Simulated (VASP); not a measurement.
# CoPdO2 (R-3m) in VASP: further runs

The runs below take CoPdO2 through single point, with PBE.

All numbers are computed with VASP 6.6.1; they aren't measurements. Logs are shortened: lines on timing, memory, paths and dates and some standing lists are left out, and cuts for length are marked.

## (1) The cell of the first run

It takes space group R-3m (No. 166, trigonal). Conventional cell: a = 2.863 Å, b = 2.863 Å, c = 17.873 Å, α = 90.00°, β = 90.00°, γ = 120.00°. Within 2.7 Å of Pd (site symmetry -3m) lie 2 O at 2.01 Å. Within 2.5 Å of Co (site symmetry -3m) lie 6 O at 1.92 Å. Within 2.6 Å of O (site symmetry 3m) lie 3 Co at 1.92 Å and 1 Pd at 2.01 Å and 3 O at 2.55 Å.

## (2) Single point, PBE, collinear spin, ferromagnetic start

The input, INCAR:

```
  ALGO = Normal
  EDIFF = 1E-7
  ENCUT = 520
  GGA = PE
  ISIF = 2
  ISMEAR = 0
  ISPIN = 2
  LASPH = T
  LCHARG = F
  LMAXMIX = 4
  LORBIT = 11
  LREAL = F
  LWAVE = F
  MAGMOM = 0 2 0 0
  NBANDS = 28
  NELM = 150
  PREC = Accurate
  SIGMA = 0.014
```

The input, KPOINTS:

```
k-points
0
Gamma
  11 11 11
```

The input, POSCAR:

```
CoPdO2
1.0
    1.4316899074      0.8265865534      5.9577715763
   -1.4316899074      0.8265865534      5.9577715763
    0.0000000000     -1.6531731068      5.9577715763
Pd Co O
1 1 2
Direct
    0.0000000000      0.0000000000      0.0000000000
    0.5000000000      0.5000000000      0.5000000000
    0.1124760000      0.1124760000      0.1124760000
    0.8875240000      0.8875240000      0.8875240000
```

Potentials or basis: VASP PAW PBE potentials, release 64 (Pd, Co, O).

Started as:

```console
$ cat potpaw_PBE.64/Pd/POTCAR potpaw_PBE.64/Co/POTCAR potpaw_PBE.64/O/POTCAR > POTCAR
$ mpirun -np 1 vasp_std > vasp.out
```

OUTCAR:

```text
EDIFF = 1E-7
   ENCUT = 520
   GGA = PE
   ISIF = 2
   ISMEAR = 0
   ISPIN = 2
   LASPH = T
   LORBIT = 11
   LREAL = F
   NELM = 150
   PREC = Accurate

 ion  position               nearest neighbor table
   1  0.000  0.000  0.000-   3 2.01   4 2.01
   2  0.500  0.500  0.500-   3 1.92   4 1.92   3 1.92   3 1.92   4 1.92   4 1.92
   3  0.112  0.112  0.112-   2 1.92   2 1.92   2 1.92   1 2.01
   4  0.888  0.888  0.888-   2 1.92   2 1.92   2 1.92   1 2.01

  LATTYP: Found a trigonal (rhomboedric) cell.
 ALAT       =     6.1828814865
 COS(alpha) =     0.8927626487

  Lattice vectors:

 A1 = (   1.4316899074,   0.8265865534,   5.9577715763)
 A2 = (  -1.4316899074,   0.8265865534,   5.9577715763)
 A3 = (   0.0000000000,  -1.6531731068,   5.9577715763)

Analysis of symmetry for initial positions (statically):
=====================================================================
 Subroutine PRICEL returns:
 Original cell was already a primitive cell.

 Routine SETGRP: Setting up the symmetry group for a
 trigonal (rhombohedral) supercell.

 Subroutine GETGRP returns: Found 12 space group operations
 (whereof 12 operations were pure point group operations)
 out of a pool of 12 trial point group operations.

The static configuration has the point symmetry D_3d.

Analysis of symmetry for dynamics (positions and initial velocities):
=====================================================================
 Subroutine PRICEL returns:
 Original cell was already a primitive cell.

 Routine SETGRP: Setting up the symmetry group for a
 trigonal (rhombohedral) supercell.

 Subroutine GETGRP returns: Found 12 space group operations
 (whereof 12 operations were pure point group operations)
 out of a pool of 12 trial point group operations.

The dynamic configuration has the point symmetry D_3d.

Analysis of structural, dynamic, and magnetic symmetry:
=====================================================================
 Subroutine PRICEL returns:
 Original cell was already a primitive cell.

 Routine SETGRP: Setting up the symmetry group for a
 trigonal (rhombohedral) supercell.

 Subroutine GETGRP returns: Found 12 space group operations
 (whereof 12 operations were pure point group operations)
 out of a pool of 12 trial point group operations.

The overall configuration has the point symmetry D_3d.

 Subroutine INISYM returns: Found 12 space group operations
 (whereof 12 operations are pure point group operations),
 and found     1 'primitive' translations

----------------------------------------------------------------------------------------

                                     Primitive cell

  volume of cell :      42.3031

  direct lattice vectors                    reciprocal lattice vectors
     1.431689907  0.826586553  5.957771576     0.349237637  0.201632444  0.055949331
    -1.431689907  0.826586553  5.957771576    -0.349237637  0.201632444  0.055949331
     0.000000000 -1.653173107  5.957771576     0.000000000 -0.403264887  0.055949331

  length of vectors
     6.182881487  6.182881487  6.182881487     0.407127618  0.407127618  0.407127618

  position of ions in fractional coordinates (direct lattice)
     0.000000000  0.000000000  0.000000000
     0.500000000  0.500000000  0.500000000
     0.112476000  0.112476000  0.112476000
     0.887524000  0.887524000  0.887524000

  ion indices of the primitive-cell ions
   primitive index   ion index
                 1           1
                 2           2
                 3           3
                 4           4

----------------------------------------------------------------------------------------

 KPOINTS: k-points

Automatic generation of k-mesh.
 Grid dimensions read from file:
 generate k-points for:   11   11   11

 Generating k-lattice:

  Cartesian coordinates                     Fractional coordinates (reciprocal lattice)
     0.031748876  0.018330222  0.005086303     0.090909091  0.000000000  0.000000000
    -0.031748876  0.018330222  0.005086303     0.000000000  0.090909091  0.000000000
     0.000000000 -0.036660444  0.005086303     0.000000000  0.000000000  0.090909091

  Length of vectors
     0.037011602  0.037011602  0.037011602

  Shift w.r.t. Gamma in fractional coordinates (k-lattice)
     0.000000000  0.000000000  0.000000000

 Subroutine IBZKPT returns following result:
 ===========================================

 Found    146 irreducible k-points:

 Following reciprocal coordinates:
            Coordinates               Weight
  0.000000  0.000000  0.000000      1.000000
  0.090909  0.000000 -0.000000      6.000000
  0.181818  0.000000 -0.000000      6.000000
  0.272727 -0.000000  0.000000      6.000000
  0.363636 -0.000000 -0.000000      6.000000
  0.454545 -0.000000 -0.000000      6.000000
[... 16 lines left out ...]
 -0.272727  0.181818  0.000000     12.000000
 -0.181818  0.181818  0.000000      6.000000
 [... further k-points ...]
   k-points           NKPTS =    146   k-points in BZ     NKDIM =    146   number of bands    NBANDS=     28
   number of dos      NEDOS =    301   number of ions     NIONS =      4
   total plane-waves  NPLWV = 110592
   dimension x,y,z NGX =    48 NGY =   48 NGZ =   48
   dimension x,y,z NGXF=    96 NGYF=   96 NGZF=   96
   ions per type =               1   1   2
   NGX,Y,Z   is equivalent  to a cutoff of  12.91, 12.91, 12.91 a.u.
   NGXF,Y,Z  is equivalent  to a cutoff of  25.81, 25.81, 25.81 a.u.
 SYSTEM =  unknown system
   PREC   = accura    normal or accurate (medium, high low for compatibility)
   ISTART =      0    job   : 0-new  1-cont  2-samecut
   ICHARG =      2    charge: 1-file 2-atom 10-const
   ISPIN  =      2    spin polarized calculation?
   LNONCOLLINEAR =      F non collinear calculations
   LSORBIT =      F    spin-orbit coupling
   LASPH  =      T    aspherical Exc in radial PAW
   ENCUT  =  520.0 eV  38.22 Ry    6.18 a.u.  11.50 11.50 11.50*2*pi/ulx,y,z
   NELM   =    150;   NELMIN=  2; NELMDL= -5     # of ELM steps
   EDIFF  = 0.1E-06   stopping-criterion for ELM
   LREAL  =      F    real-space projection
   EDIFFG = 0.1E-05   stopping-criterion for IOM
   NSW    =      0    number of steps for IOM
   IBRION =     -1    ionic relax: 0-MD 1-quasi-New 2-CG
   NFREE  =      0    steps in history (QN), initial steepest desc. (CG)
   ISIF   =      2    stress and relaxation
   ISYM   =      2    0-nonsym 1-usesym 2-fastsym
   POTIM  = 0.5000    time-step for ionic-motion
   TEBEG  =    0.0;   TEEND  =   0.0 temperature during run
   PSTRESS=    0.0 pullay stress
   NELECT =      31.0000    total number of electrons
   NUPDOWN=      -1.0000    fix difference up-down
   EMIN   =  10.00;   EMAX   =-10.00  energy-range for DOS
   EFERMI =   0.00;   METHOD = LEGACY
   ISMEAR =     0;   SIGMA  =   0.01  broadening in eV -4-tet -1-fermi 0-gaus
   EFERMI_NEDOS =   21; number of points for ismear=-14 and -15
   IALGO  =     38    algorithm
   IMIX   =      4    mixing-type and parameters
     AMIX     =   0.40;   BMIX     =  1.00
     AMIX_MAG =   1.60;   BMIX_MAG =  1.00
  volume/ion in A,a.u.               =      10.58        71.37
  Fermi-wavevector in a.u.,A,eV,Ry     =   1.475949  2.789139 29.639266  2.178425
  Thomas-Fermi vector in A             =   2.590535
   LORBIT       =     11    0 simple, 1 ext, 2 COOP (PROOUT), +10 PAW based schemes
   GGA     = PE    functional components
   LHFCALC =     F    Hartree Fock is set to
   AEXX    =    0.0000 exact exchange contribution
   IVDW    =     0    specifies the selected vdW correction
   LEPSILON=     F    determine dielectric tensor
   LRPA    =     F    only Hartree local field effects (RPA)
 spin polarized calculation
 Gauss-broadening in eV      SIGMA  =   0.01
  energy-cutoff  :      520.00
  volume of cell :       42.30
 maximum number of plane-waves:      1168
 NGX is ok and might be reduce to    48

 number of electron      30.9999999 magnetization      -0.0117753

 number of electron      30.9999999 magnetization       0.0000335

 Free energy of the ion-electron system (eV)
  ---------------------------------------------------
  ext. energy  EPLUGINS =         0.00000000
  ---------------------------------------------------
  free energy    TOTEN  =       -25.61138807 eV

  energy without entropy =      -25.61128643  energy(sigma->0) =      -25.61133725

 E-fermi :   7.1946     XC(G=0): -12.3102

 val. band max:        7.1915473478   @ k =  -0.1818   0.1818   0.0000
 cond. band min:       7.5431768673   @ k =   0.4545   0.4545  -0.0000
 fundamental gap:      0.3516295195
 Fermi energy:         7.1945788492

 spin component 1

 k-point     1 :       0.0000    0.0000    0.0000
  band No.  band energies     occupation
      1     -13.3086      1.00000
      2     -11.4948      1.00000
      3      -0.8863      1.00000
      4       1.5282      1.00000
      5       1.5282      1.00000
      6       2.5669      1.00000
[... 19 lines left out ...]
     26      26.5412      0.00000
     27      28.9051      0.00000
[... 667 lines left out ...]
      5       1.5427      1.00000
      6       1.9994      1.00000
[... 19 lines left out ...]
     26      25.2754      0.00000
     27      25.8948      0.00000

 [... further k-points ...]

 spin component 2

 k-point     1 :       0.0000    0.0000    0.0000
  band No.  band energies     occupation
      1     -13.3086      1.00000
      2     -11.4949      1.00000
      3      -0.8863      1.00000
      4       1.5282      1.00000
      5       1.5282      1.00000
      6       2.5669      1.00000
[... 19 lines left out ...]
     26      26.5412      0.00000
     27      28.9051      0.00000
[... 667 lines left out ...]
      5       1.5427      1.00000
      6       1.9994      1.00000
[... 19 lines left out ...]
     26      25.2754      0.00000
     27      25.8948      0.00000

 [... further k-points ...]

 [bands above 27 left out]

------------------------ aborting loop because EDIFF is reached ----------------------------------------

  FORCE on cell =-STRESS in cart. coord.  units (eV):
  Direction    XX          YY          ZZ          XY          YZ          ZX
  --------------------------------------------------------------------------------------
  -------------------------------------------------------------------------------------
  Total       -0.2504152     -0.2504152     -0.3620102      0.0000000      0.0000000      0.0000000
  in kB       -9.4841591     -9.4841591    -13.7106809      0.0000000      0.0000000      0.0000000
  external PRESSURE =     -10.8929997 kB  Pullay stress =       0.0000000 kB

 VOLUME and BASIS-vectors are now :
 -----------------------------------------------------------------------------
  energy-cutoff  :      520.00
  volume of cell :       42.30
      direct lattice vectors                 reciprocal lattice vectors
     1.431689907  0.826586553  5.957771576     0.349237637  0.201632444  0.055949331
    -1.431689907  0.826586553  5.957771576    -0.349237637  0.201632444  0.055949331
     0.000000000 -1.653173107  5.957771576     0.000000000 -0.403264887  0.055949331

 POSITION                                       TOTAL-FORCE (eV/Angst)
 -----------------------------------------------------------------------------------
      0.00000      0.00000      0.00000         0.000000      0.000000      0.000000
      0.00000      0.00000      8.93666         0.000000      0.000000      0.000000
      0.00000      0.00000      2.01032         0.000000      0.000000      0.096350
      0.00000      0.00000     15.86300         0.000000      0.000000     -0.096350
 -----------------------------------------------------------------------------------
    total drift:                                0.000000      0.000000     -0.000000

  FREE ENERGIE OF THE ION-ELECTRON SYSTEM (eV)
  ---------------------------------------------------
  free  energy   TOTEN  =       -25.6113880704 eV

  energy  without entropy=      -25.6112864300  energy(sigma->0) =      -25.61133725

 total charge

# of ion       s       p       d       tot
------------------------------------------
    1        0.466   0.446   8.441   9.354
    2        0.419   0.634   7.305   8.358
    3        1.559   3.429   0.000   4.988
    4        1.559   3.429   0.000   4.988
--------------------------------------------------
tot          4.004   7.937  15.746  27.688

 magnetization (x)

# of ion       s       p       d       tot
------------------------------------------
    1       -0.000  -0.000   0.000   0.000
    2        0.000   0.000   0.000   0.000
    3       -0.000  -0.000   0.000  -0.000
    4       -0.000  -0.000   0.000  -0.000
--------------------------------------------------
tot         -0.000  -0.000   0.000   0.000
```

Wall time 37 min (1 thread of Oxide Virtual Turin-like, shared host); peak memory 0.57 GiB.

Results:

| Quantity | Value |
| --- | --- |
| Free energy | -25.6114 eV |
| Pressure | -1.1 GPa |
| Largest force | 0.096 eV/Å |
| Net moment | 0.00 μB per cell |
| Valence electrons inside the program's atomic spheres | Pd 9.35; Co 8.36; O 4.99 |

Forces on the atoms (eV/Å):
```
Pd   0.000  0.000  0.000
Co   0.000  0.000  0.000
O    0.000  0.000  0.096
O    0.000  0.000 -0.096
```

Levels at points of the mesh, in eV from the Fermi level:
Spin up:
```
           k point  band 13  band 14  band 15  band 16  band 17  band 18  band 19  band 20
(0.00, 0.00, 0.00)    -1.40    -1.16    -1.16    -0.72     2.28     2.28     3.12     6.69
```
Spin down:
```csv
k point,band 13,band 14,band 15,band 16,band 17,band 18,band 19,band 20
"(0.00, 0.00, 0.00)",-1.40,-1.16,-1.16,-0.72,2.28,2.28,3.12,6.69
```

Caveat: the moments typed at the start vanished in this run; semilocal functionals often make such compounds metallic where correlation or magnetic order opens a gap, which also shifts bond lengths. With open d or f shells a metallic result of PBE can be an artefact of self-interaction; +U or a hybrid may open a gap.

## (3) Single point, PBE, collinear spin, ferromagnetic start

The input, INCAR:

```
ALGO     = Normal         # electronic algorithm
EDIFF    = 1E-6           # SCF threshold, eV
ENCUT    = 520            # plane-wave cutoff, eV
GGA      = PE             # functional
ISIF     = 2              # what is computed and relaxed
ISMEAR   = 0              # smearing method
ISPIN    = 2              # spin polarisation
LASPH    = T              # aspherical terms in the spheres
LCHARG   = T              # write CHGCAR
LELF     = T              # ELF
LMAXMIX  = 4              # l up to which the mixer works
LORBIT   = 11             # projections on sites
LREAL    = F              # projectors in reciprocal space
LVHAR    = T            
LWAVE    = F              # write WAVECAR
MAGMOM   = 0 2 0 0        # initial moments
NBANDS   = 28             # bands
NELM     = 150            # most SCF steps
PREC     = Accurate       # precision mode
SIGMA    = 0.016          # smearing width, eV
```

KPOINTS is that of step 2.

POSCAR is that of step 2.

Potentials or basis: VASP PAW PBE potentials, release 64 (Pd, Co, O).

Started as:

```console
$ cat potpaw_PBE.64/Pd/POTCAR potpaw_PBE.64/Co/POTCAR potpaw_PBE.64/O/POTCAR > POTCAR
$ mpirun -np 1 vasp_std > vasp.out
```

OUTCAR:

```text
EDIFF = 1E-6
   ENCUT = 520
   GGA = PE
   ISIF = 2
   ISMEAR = 0
   ISPIN = 2
   LASPH = T
   LORBIT = 11
   LREAL = F
   NELM = 150
   PREC = Accurate

 ion  position               nearest neighbor table
   1  0.000  0.000  0.000-   3 2.01   4 2.01
   2  0.500  0.500  0.500-   3 1.92   4 1.92   3 1.92   3 1.92   4 1.92   4 1.92
   3  0.112  0.112  0.112-   2 1.92   2 1.92   2 1.92   1 2.01
   4  0.888  0.888  0.888-   2 1.92   2 1.92   2 1.92   1 2.01

  LATTYP: Found a trigonal (rhomboedric) cell.
 ALAT       =     6.1828814865
 COS(alpha) =     0.8927626487

  Lattice vectors:

 A1 = (   1.4316899074,   0.8265865534,   5.9577715763)
 A2 = (  -1.4316899074,   0.8265865534,   5.9577715763)
 A3 = (   0.0000000000,  -1.6531731068,   5.9577715763)

Analysis of symmetry for initial positions (statically):
=====================================================================
[... 1651 lines left out ...]

  FORCE on cell =-STRESS in cart. coord.  units (eV):
  Direction    XX          YY          ZZ          XY          YZ          ZX
  --------------------------------------------------------------------------------------
  -------------------------------------------------------------------------------------
  Total       -0.2460122     -0.2460122     -0.3563310      0.0000000      0.0000000      0.0000000
  in kB       -9.3174031     -9.3174031    -13.4955871      0.0000000      0.0000000      0.0000000
  external PRESSURE =     -10.7101311 kB  Pullay stress =       0.0000000 kB

 VOLUME and BASIS-vectors are now :
 -----------------------------------------------------------------------------
  energy-cutoff  :      520.00
  volume of cell :       42.30
      direct lattice vectors                 reciprocal lattice vectors
     1.431689907  0.826586553  5.957771576     0.349237637  0.201632444  0.055949331
    -1.431689907  0.826586553  5.957771576    -0.349237637  0.201632444  0.055949331
     0.000000000 -1.653173107  5.957771576     0.000000000 -0.403264887  0.055949331

 POSITION                                       TOTAL-FORCE (eV/Angst)
 -----------------------------------------------------------------------------------
      0.00000      0.00000      0.00000        -0.000000      0.000000      0.000000
      0.00000      0.00000      8.93666         0.000000      0.000000      0.000000
      0.00000      0.00000      2.01032        -0.000000      0.000000      0.096413
      0.00000      0.00000     15.86300        -0.000000     -0.000000     -0.096413
 -----------------------------------------------------------------------------------
    total drift:                                0.000000      0.000000     -0.000000

  FREE ENERGIE OF THE ION-ELECTRON SYSTEM (eV)
  ---------------------------------------------------
  free  energy   TOTEN  =       -25.6114028415 eV

  energy  without entropy=      -25.6112830870  energy(sigma->0) =      -25.61134296

 total charge

# of ion       s       p       d       tot
------------------------------------------
    1        0.466   0.446   8.441   9.354
    2        0.419   0.634   7.305   8.358
    3        1.559   3.429   0.000   4.988
    4        1.559   3.429   0.000   4.988
--------------------------------------------------
tot          4.004   7.937  15.746  27.688

 magnetization (x)

# of ion       s       p       d       tot
------------------------------------------
    1        0.000   0.000   0.000   0.000
    2       -0.000   0.000   0.000   0.000
    3       -0.000  -0.000   0.000  -0.000
    4       -0.000  -0.000   0.000  -0.000
--------------------------------------------------
tot          0.000  -0.000   0.000   0.000
```

stdout:

```text
POSCAR found type information on POSCAR PdCoO
 POSCAR found :  3 types and       4 ions
 scaLAPACK will be used
 LDA part: xc-table for (Slater+PW92), standard interpolation
 POSCAR, INCAR and KPOINTS ok, starting setup
 FFT: planning ... GRIDC
 FFT: planning ... GRID_SOFT
 FFT: planning ... GRID
 WAVECAR not read
 entering main loop
```

Wall time 46 min (1 thread of Oxide Virtual Turin-like, shared host); peak memory 0.56 GiB.

Results:

- Free energy: -25.6114 eV
- Pressure: -1.1 GPa
- Largest force: 0.096 eV/Å
- Net moment: 0.00 μB per cell
- Valence electrons inside the program's atomic spheres: Pd 9.35; Co 8.36; O 4.99

Forces on the atoms (eV/Å):
```
Pd   0.000  0.000  0.000
Co   0.000  0.000  0.000
O    0.000  0.000  0.096
O    0.000  0.000 -0.096
```

Stress tensor (GPa, compression positive):
```
-0.93  0.00  0.00
 0.00 -0.93  0.00
 0.00  0.00 -1.35
```

Levels at points of the mesh, in eV from the Fermi level:
Spin up:
| k point | band 14 | band 15 | band 16 | band 17 | band 18 | band 19 |
| --- | --- | --- | --- | --- | --- | --- |
| (0.00, 0.00, 0.00) | -1.16 | -1.16 | -0.72 | 2.28 | 2.28 | 3.12 |
Spin down:
```csv
k point,band 13,band 14,band 15,band 16,band 17,band 18,band 19,band 20
"(0.00, 0.00, 0.00)",-1.41,-1.16,-1.16,-0.72,2.28,2.28,3.12,6.69
```

Caveat: the moments typed at the start vanished in this run; semilocal functionals often make such compounds metallic where correlation or magnetic order opens a gap, which also shifts bond lengths. With open d or f shells a metallic result of PBE can be an artefact of self-interaction; +U or a hybrid may open a gap.
